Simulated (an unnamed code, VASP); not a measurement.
**One calculation of RbBr, two programs**

INCAR

```
SYSTEM = RbBr
  PREC = Accurate
  ENCUT = 500
  EDIFF = 1E-6
  ISMEAR = -1
  SIGMA = 0.05
  LREAL = .False.
  LASPH = .True.
  NELM = 120
  ALGO = Normal
  ISIF = 2
  LWAVE = .False.
  LCHARG = .False.
  NBANDS = 15
  GGA_COMPAT = .False.
```

Contents of KPOINTS:

```
Automatic mesh
0
Gamma
  7 7 7
  0 0 0
```

Contents of POSCAR:

```
RbBr
1.0
    0.0000000000      3.4942131424      3.4942131424
    3.4942131424      0.0000000000      3.4942131424
    3.4942131424      3.4942131424      0.0000000000
Rb Br
1 1
Direct
    0.0000000000      0.0000000000      0.0000000000
    0.5000000000      0.5000000000      0.5000000000
```

Contents of input.yaml:

```yaml
crystal:
  lattice:
    - [0.0, 3.4942131424, 3.4942131424]
    - [3.4942131424, 0.0, 3.4942131424]
    - [3.4942131424, 3.4942131424, 0.0]
  atoms:
    - { symbol: Rb, position: [0.0, 0.0, 0.0] }
    - { symbol: Br, position: [0.5, 0.5, 0.5] }
hamiltonian:
  xc: lda
  pseudopotentials: { kind: paw }
kpoints:
  mp_grid: { grid: [7, 7, 7] }
scf:
  occupations: { method: fermi_dirac, width: 0.05 }
output:
  forces: true
  stress: true
  eigenvalues: true
```

Alike in both runs: task single point; functional LDA; k mesh 7 × 7 × 7; occupations fermi-dirac, width 0.05 eV; no spin polarisation.

|  | VASP | unnamed code |
| --- | --- | --- |
| version | VASP 6.6.1 | unnamed code |
| potentials or method | VASP PAW LDA potentials, release 64 (Rb_sv, Br) | unnamed-code PAW |
| plane-wave cutoff (eV) | 500 | 420 |
| valence electrons in the cell | 16 | 16 |

VASP gave:

| Property | Result |
| --- | --- |
| gap on the k mesh at the Fermi level (eV) | 3.83 |
| least direct gap on the mesh (eV) | 3.83 |
| pressure (GPa) | -1.8 |

Problem. Which values does the unnamed code return?

Solution. gap on the k mesh at the Fermi level (eV): 3.82; least direct gap on the mesh (eV): 3.82; pressure (GPa): -1.8.

LDA's correlation is that of Perdew and Zunger in VASP and of Perdew and Wang (1992) in the unnamed code.

Noted on the unnamed code's run: odd divisions of the mesh miss points on the zone boundary, where band edges often lie, so the gap on the mesh can be too wide.

Time and hardware:

- unnamed code: 1.2 s of wall time on 1 thread of an Intel Xeon at 2.3 GHz, started by `dft run input.yaml --threads 1 --pin off --max-ram 3584MiB --backend cpu --events-out ev --progress --plain --runs-dir out`.

Each run was timed once on a shared host, so it is rough. A run may also have computed things that aren't shown. The unnamed code was a development build.
